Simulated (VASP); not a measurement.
The system is Lu.

```
Lu
1.0
    -1.95411    1.95411    1.95411
     1.95411   -1.95411    1.95411
     1.95411    1.95411   -1.95411
Lu
1
Direct
  0.00000 0.00000 0.00000
```

This isn't the form of Lu at room conditions, which is hcp.

- Program: VASP 6.6.1
- Task: relaxation of cell and atoms
- Functional: r2SCAN
- Dispersion: D3(BJ)
- Potentials or basis: VASP PAW PBE potentials, release 64 (Lu)
- Cutoff: 600 eV
- k mesh: 10 × 10 × 10
- Occupations: fermi-dirac, width 0.05 eV
- Spin: no spin polarisation

At the start: pressure -1.1 GPa; volume 29.85 Å³/atom.

Problem. How do energy, volume and symmetry change on relaxing?

Solution. Over 4 steps the energy falls by 2.4 meV/atom and the volume is 29.02 Å³/atom (-2.8 %); space group Im-3m (No. 229, to 0.1 Å) before and after.

Step by step:
```
step  energy change (eV)  largest force (eV/Å)  pressure (GPa)  volume (Å³)
   1              0.0000                0.0000           -1.13        29.85
   2             -0.0023                0.0000            0.13        28.94
   3             -0.0025                0.0000           -0.11        29.08
   4             -0.0024                0.0000            0.00        29.02
```

Final structure:
```yaml
crystal:
  lattice:
    - [-1.93588, 1.93588, 1.93588]
    - [1.93588, -1.93588, 1.93588]
    - [1.93588, 1.93588, -1.93588]
  atoms:
    - { symbol: Lu, position: [0.00000, 0.00000, 0.00000] }
```

Caveat: the PAW data sets were made with another functional, which shifts forces and pressure a little.

Run time: the r2SCAN+D3(BJ) cell relaxation behind this took 5.3 min (wall time) on one MPI rank of Intel Xeon 6975P-C (Granite Rapids). The command was `mpirun -np 1 vasp_std > vasp.out`. The host was shared, so the time is rough.
